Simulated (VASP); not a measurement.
# MoWS4 (an interface model) in VASP: single point with PBEsol+D3(BJ)

Aim: the single point of MoWS4 (an interface model) with PBEsol+D3(BJ).

Program: VASP 6.6.1. These are calculated values, not measurements. Logs are shortened: lines on timing, memory, paths and dates and some standing lists are left out, and cuts for length are marked.

## Step 1: The cell of the first run

The cell holds layers of an interface, 6 atoms: a = 3.120 Å, b = 3.120 Å, c = 24.460 Å, α = 90.00°, β = 90.00°, γ = 120.00°.

## Step 2: Single point, PBEsol+D3(BJ)

The input, INCAR:

```
SYSTEM = MoWS4
PREC = Accurate
ENCUT = 400
EDIFF = 1E-6
ISMEAR = 0
SIGMA = 0.04
LREAL = .FALSE.
LASPH = .TRUE.
NELM = 120
ALGO = Normal
ISIF = 2
LWAVE = .FALSE.
LCHARG = .FALSE.
LDIPOL = .TRUE.
IDIPOL = 3
DIPOL = 0.5 0.5 0.500
GGA = PS
IVDW = 12
NBANDS = 35
GGA_COMPAT = .FALSE.
NELMDL = -8
```

The input, KPOINTS:

```
regular mesh
0
G
  12 12 1
  0 0 0
```

The input, POSCAR:

```
MoWS4
1.0
    3.1203657488      0.0000000000      0.0000000000
   -1.5601828744      2.7023160076      0.0000000000
    0.0000000000      0.0000000000     24.4600000000
S Mo W
4 1 1
Direct
    0.6666666667      0.3333333333      0.3155143479
    0.6666666667      0.3333333333      0.4430773698
    0.0000000000      0.0000000000      0.5560557898
    0.0000000000      0.0000000000      0.6845284707
    0.3333333333      0.6666666667      0.3794159056
    0.3333333333      0.6666666667      0.6201816239
```

Potentials or basis: VASP PAW PBE potentials, release 64 (S, Mo_sv, W_sv).

On the command line:

```console
$ cat potpaw_PBE.64/S/POTCAR potpaw_PBE.64/Mo_sv/POTCAR potpaw_PBE.64/W_sv/POTCAR > POTCAR
$ mpirun -np 1 vasp_std > vasp.out
```

OUTCAR:

```text
SYSTEM = MoWS4
   PREC = Accurate
   ENCUT = 400
   EDIFF = 1E-6
   ISMEAR = 0
   LREAL = .FALSE.
   LASPH = .TRUE.
   NELM = 120
   ISIF = 2
   GGA = PS
   IVDW = 12
   NELMDL = -8
 IVDW          = 12

 ion  position               nearest neighbor table
   1  0.667  0.333  0.316-   5 2.39   5 2.39   5 2.39
   2  0.667  0.333  0.443-   5 2.38   5 2.38   5 2.38
   3  0.000  0.000  0.556-   6 2.39   6 2.39   6 2.39
   4  0.000  0.000  0.685-   6 2.39   6 2.39   6 2.39
   5  0.333  0.667  0.379-   2 2.38   2 2.38   2 2.38   1 2.39   1 2.39   1 2.39
   6  0.333  0.667  0.620-   3 2.39   3 2.39   3 2.39   4 2.39   4 2.39   4 2.39

  LATTYP: Found a hexagonal cell.
 ALAT       =     3.1203657488
 C/A-ratio  =     7.8388246664

  Lattice vectors:

 A1 = (   3.1203657488,   0.0000000000,   0.0000000000)
 A2 = (  -1.5601828744,   2.7023160076,   0.0000000000)
 A3 = (   0.0000000000,   0.0000000000,  24.4600000000)

Analysis of symmetry for initial positions (statically):
=====================================================================
 Subroutine PRICEL returns:
 Original cell was already a primitive cell.

 Routine SETGRP: Setting up the symmetry group for a
 hexagonal supercell.

 Subroutine GETGRP returns: Found  6 space group operations
 (whereof  6 operations were pure point group operations)
 out of a pool of 24 trial point group operations.

The static configuration has the point symmetry C_3v.

Analysis of symmetry for dynamics (positions and initial velocities):
=====================================================================
 Subroutine PRICEL returns:
 Original cell was already a primitive cell.

 Routine SETGRP: Setting up the symmetry group for a
 hexagonal supercell.

 Subroutine GETGRP returns: Found  6 space group operations
 (whereof  6 operations were pure point group operations)
 out of a pool of 24 trial point group operations.

The dynamic configuration has the point symmetry C_3v.

 Subroutine INISYM returns: Found  6 space group operations
 (whereof  6 operations are pure point group operations),
 and found     1 'primitive' translations

----------------------------------------------------------------------------------------

                                     Primitive cell

  volume of cell :     206.2520

  direct lattice vectors                    reciprocal lattice vectors
     3.120365749  0.000000000  0.000000000     0.320475252  0.185026473  0.000000000
    -1.560182874  2.702316008  0.000000000     0.000000000  0.370052946  0.000000000
     0.000000000  0.000000000 24.460000000     0.000000000  0.000000000  0.040883074

  length of vectors
     3.120365749  3.120365749 24.460000000     0.370052946  0.370052946  0.040883074

  position of ions in fractional coordinates (direct lattice)
     0.666666667  0.333333333  0.315514348
     0.666666667  0.333333333  0.443077370
     0.000000000  0.000000000  0.556055790
     0.000000000  0.000000000  0.684528471
     0.333333333  0.666666667  0.379415906
     0.333333333  0.666666667  0.620181624

  ion indices of the primitive-cell ions
   primitive index   ion index
                 1           1
                 2           2
                 3           3
                 4           4
                 5           5
                 6           6

----------------------------------------------------------------------------------------

 KPOINTS: regular mesh

Automatic generation of k-mesh.
 Grid dimensions read from file:
 generate k-points for:   12   12    1

 Generating k-lattice:

  Cartesian coordinates                     Fractional coordinates (reciprocal lattice)
     0.026706271  0.015418873  0.000000000     0.083333333  0.000000000  0.000000000
     0.000000000  0.030837746  0.000000000     0.000000000  0.083333333  0.000000000
     0.000000000  0.000000000  0.040883074     0.000000000  0.000000000  1.000000000

  Length of vectors
     0.030837746  0.030837746  0.040883074

  Shift w.r.t. Gamma in fractional coordinates (k-lattice)
     0.000000000  0.000000000  0.000000000

 Subroutine IBZKPT returns following result:
 ===========================================

 Found     19 irreducible k-points:

 Following reciprocal coordinates:
            Coordinates               Weight
  0.000000  0.000000  0.000000      1.000000
  0.083333  0.000000  0.000000      6.000000
  0.166667  0.000000  0.000000      6.000000
  0.250000  0.000000  0.000000      6.000000
  0.333333  0.000000  0.000000      6.000000
  0.416667  0.000000  0.000000      6.000000
[... 11 lines left out ...]
  0.333333  0.250000  0.000000     12.000000
  0.333333  0.333333  0.000000      2.000000
   k-points           NKPTS =     19   k-points in BZ     NKDIM =     19   number of bands    NBANDS=     35
   number of dos      NEDOS =    301   number of ions     NIONS =      6
   total plane-waves  NPLWV =  64000
   dimension x,y,z NGX =    20 NGY =   20 NGZ =  160
   dimension x,y,z NGXF=    40 NGYF=   40 NGZF=  320
   ions per type =               4   1   1
   NGX,Y,Z   is equivalent  to a cutoff of  10.66, 10.66, 10.87 a.u.
   NGXF,Y,Z  is equivalent  to a cutoff of  21.31, 21.31, 21.75 a.u.
 SYSTEM =  MoWS4
   PREC   = accura    normal or accurate (medium, high low for compatibility)
   ISTART =      0    job   : 0-new  1-cont  2-samecut
   ICHARG =      2    charge: 1-file 2-atom 10-const
   ISPIN  =      1    spin polarized calculation?
   LNONCOLLINEAR =      F non collinear calculations
   LSORBIT =      F    spin-orbit coupling
   LASPH  =      T    aspherical Exc in radial PAW
   ENCUT  =  400.0 eV  29.40 Ry    5.42 a.u.   5.09  5.09 39.89*2*pi/ulx,y,z
   NELM   =    120;   NELMIN=  2; NELMDL= -8     # of ELM steps
   EDIFF  = 0.1E-05   stopping-criterion for ELM
   LREAL  =      F    real-space projection
   EDIFFG = 0.1E-04   stopping-criterion for IOM
   NSW    =      0    number of steps for IOM
   IBRION =     -1    ionic relax: 0-MD 1-quasi-New 2-CG
   NFREE  =      0    steps in history (QN), initial steepest desc. (CG)
   ISIF   =      2    stress and relaxation
   ISYM   =      2    0-nonsym 1-usesym 2-fastsym
   POTIM  = 0.5000    time-step for ionic-motion
   TEBEG  =    0.0;   TEEND  =   0.0 temperature during run
   PSTRESS=    0.0 pullay stress
   NELECT =      52.0000    total number of electrons
   NUPDOWN=      -1.0000    fix difference up-down
   EMIN   =  10.00;   EMAX   =-10.00  energy-range for DOS
   EFERMI =   0.00;   METHOD = LEGACY
   ISMEAR =     0;   SIGMA  =   0.04  broadening in eV -4-tet -1-fermi 0-gaus
   EFERMI_NEDOS =   21; number of points for ismear=-14 and -15
   IALGO  =     38    algorithm
   IMIX   =      4    mixing-type and parameters
     AMIX     =   0.40;   BMIX     =  1.00
     AMIX_MAG =   1.60;   BMIX_MAG =  1.00
  volume/ion in A,a.u.               =      34.38       231.98
  Fermi-wavevector in a.u.,A,eV,Ry     =   1.034213  1.954379 14.552739  1.069596
  Thomas-Fermi vector in A             =   2.168497
   LORBIT       =      0    0 simple, 1 ext, 2 COOP (PROOUT), +10 PAW based schemes
   GGA     = PS    functional components
   LHFCALC =     F    Hartree Fock is set to
   AEXX    =    0.0000 exact exchange contribution
   IVDW    =    12    specifies the selected vdW correction
   LEPSILON=     F    determine dielectric tensor
   LRPA    =     F    only Hartree local field effects (RPA)
 non-spin polarized calculation
 Gauss-broadening in eV      SIGMA  =   0.04
  energy-cutoff  :      400.00
  volume of cell :      206.25
 maximum number of plane-waves:      3771
   NGX = 11   NGY = 11   NGZ = 79

 dipolmoment           0.000000      0.000000      0.000000 electrons x Angstroem

 number of electron      52.0000001 magnetization

 dipolmoment           0.000000      0.000000     -0.002483 electrons x Angstroem

 Free energy of the ion-electron system (eV)
  ---------------------------------------------------
  ext. energy  EPLUGINS =         0.00000000
  ---------------------------------------------------
  free energy    TOTEN  =       -48.61892751 eV

  energy without entropy =      -48.61892751  energy(sigma->0) =      -48.61892751

 E-fermi :   1.5178     XC(G=0):  -5.9770

 val. band max:        1.3032172405   @ k =   0.0000   0.0000   0.0000
 cond. band min:       2.4682703115   @ k =   0.1667   0.1667   0.0000
 fundamental gap:      1.1650530710
 Fermi energy:         1.5178442964

 k-point     1 :       0.0000    0.0000    0.0000
  band No.  band energies     occupation
      1     -73.0846      2.00000
      2     -60.0761      2.00000
      3     -37.3891      2.00000
      4     -37.1608      2.00000
      5     -37.1608      2.00000
      6     -34.3110      2.00000
[... 27 lines left out ...]
     34       3.9972      0.00000
     35       6.0245      0.00000

 k-point     2 :       0.0833    0.0000    0.0000
  band No.  band energies     occupation
      1     -73.0831      2.00000
      2     -60.0728      2.00000
      3     -37.3840      2.00000
      4     -37.1894      2.00000
      5     -37.1674      2.00000
      6     -34.3048      2.00000
[... 27 lines left out ...]
     34       4.0784      0.00000
     35       6.2246      0.00000

 k-point     3 :       0.1667    0.0000    0.0000
  band No.  band energies     occupation
      1     -73.0790      2.00000
      2     -60.0637      2.00000
      3     -37.3697      2.00000
      4     -37.2668      2.00000
      5     -37.1854      2.00000
      6     -34.2874      2.00000
[... 27 lines left out ...]
     34       4.5886      0.00000
     35       6.6620      0.00000

 k-point     4 :       0.2500    0.0000    0.0000
  band No.  band energies     occupation
      1     -73.0734      2.00000
      2     -60.0513      2.00000
      3     -37.3710      2.00000
      4     -37.3502      2.00000
      5     -37.2098      2.00000
      6     -34.2637      2.00000
[... 27 lines left out ...]
     34       5.1125      0.00000
     35       7.2803      0.00000

 k-point     5 :       0.3333    0.0000    0.0000
  band No.  band energies     occupation
      1     -73.0677      2.00000
      2     -60.0389      2.00000
      3     -37.4733      2.00000
      4     -37.3307      2.00000
      5     -37.2340      2.00000
      6     -34.3674      2.00000
[... 448 lines left out ...]
 k-point    17 :       0.2500    0.2500    0.0000
  band No.  band energies     occupation
      1     -73.0621      2.00000
      2     -60.0265      2.00000
      3     -37.4981      2.00000
      4     -37.3372      2.00000
      5     -37.3111      2.00000
      6     -34.3952      2.00000
[... 27 lines left out ...]
     34       6.1196      0.00000
     35       7.6350      0.00000

 k-point    18 :       0.3333    0.2500    0.0000
  band No.  band energies     occupation
      1     -73.0600      2.00000
      2     -60.0219      2.00000
      3     -37.5028      2.00000
      4     -37.3789      2.00000
      5     -37.3039      2.00000
      6     -34.4008      2.00000
[... 27 lines left out ...]
     34       6.3361      0.00000
     35       7.0031      0.00000

 k-point    19 :       0.3333    0.3333    0.0000
  band No.  band energies     occupation
      1     -73.0593      2.00000
      2     -60.0202      2.00000
      3     -37.4697      2.00000
      4     -37.4295      2.00000
      5     -37.3013      2.00000
      6     -34.3660      2.00000
[... 27 lines left out ...]
     34       6.6684      0.00000
     35       6.8946      0.00000

------------------------ aborting loop because EDIFF is reached ----------------------------------------

 vacuum level on the upper side and lower side of the slab       (xc-potential included)        -0.279        -0.218

 Edisp (eV)   -1.95158

 E8    (eV) :    -1.2724

  FORCE on cell =-STRESS in cart. coord.  units (eV):
  Direction    XX          YY          ZZ          XY          YZ          ZX
  --------------------------------------------------------------------------------------
  -------------------------------------------------------------------------------------
  Total       0.02966     0.02966    -0.06354     0.00000     0.00000    -0.00000
  in kB       0.23042     0.23042    -0.49360     0.00000     0.00000    -0.00000
  external pressure =       -0.01 kB  Pullay stress =        0.00 kB

 VOLUME and BASIS-vectors are now :
 -----------------------------------------------------------------------------
  energy-cutoff  :      400.00
  volume of cell :      206.25
      direct lattice vectors                 reciprocal lattice vectors
     3.120365749  0.000000000  0.000000000     0.320475252  0.185026473  0.000000000
    -1.560182874  2.702316008  0.000000000     0.000000000  0.370052946  0.000000000
     0.000000000  0.000000000 24.460000000     0.000000000  0.000000000  0.040883074

 POSITION                                       TOTAL-FORCE (eV/Angst)
 -----------------------------------------------------------------------------------
      1.56018      0.90077      7.71748        -0.000000     -0.000000     -0.003892
      1.56018      0.90077     10.83767        -0.000000      0.000000     -0.003889
      0.00000      0.00000     13.60112        -0.000000      0.000000     -0.014291
      0.00000      0.00000     16.74357         0.000000     -0.000000      0.022159
     -0.00000      1.80154      9.28051        -0.000000      0.000000      0.001352
     -0.00000      1.80154     15.16964         0.000000     -0.000000     -0.001439
 -----------------------------------------------------------------------------------
    total drift:                                0.000002     -0.000001      0.000258

  FREE ENERGIE OF THE ION-ELECTRON SYSTEM (eV)
  ---------------------------------------------------
  free  energy   TOTEN  =       -50.5705118349 eV

  energy  without entropy=      -50.5705118349  energy(sigma->0) =      -50.57051183

 vacuum level on the upper side and lower side of the slab         6.263         6.327
```

Wall time 3.7 min (1 thread of Intel Xeon (Emerald Rapids), shared host); peak memory 0.29 GiB.

Results:

* Free energy: -50.5705 eV
* Largest force: 0.022 eV/Å
* Band gap on the k mesh: 1.17 eV (least direct gap 1.68 eV)
* Dispersion energy per atom: -0.325 eV

Forces on the atoms (eV/Å):
```
S    0.000  0.000 -0.004
S    0.000  0.000 -0.004
S    0.000  0.000 -0.014
S    0.000  0.000  0.022
Mo   0.000  0.000  0.001
W    0.000  0.000 -0.001
```

Caveat: the PAW data sets were made with another functional, which shifts forces and pressure a little; spin-orbit coupling is left out, which moves the levels of the heavy elements.
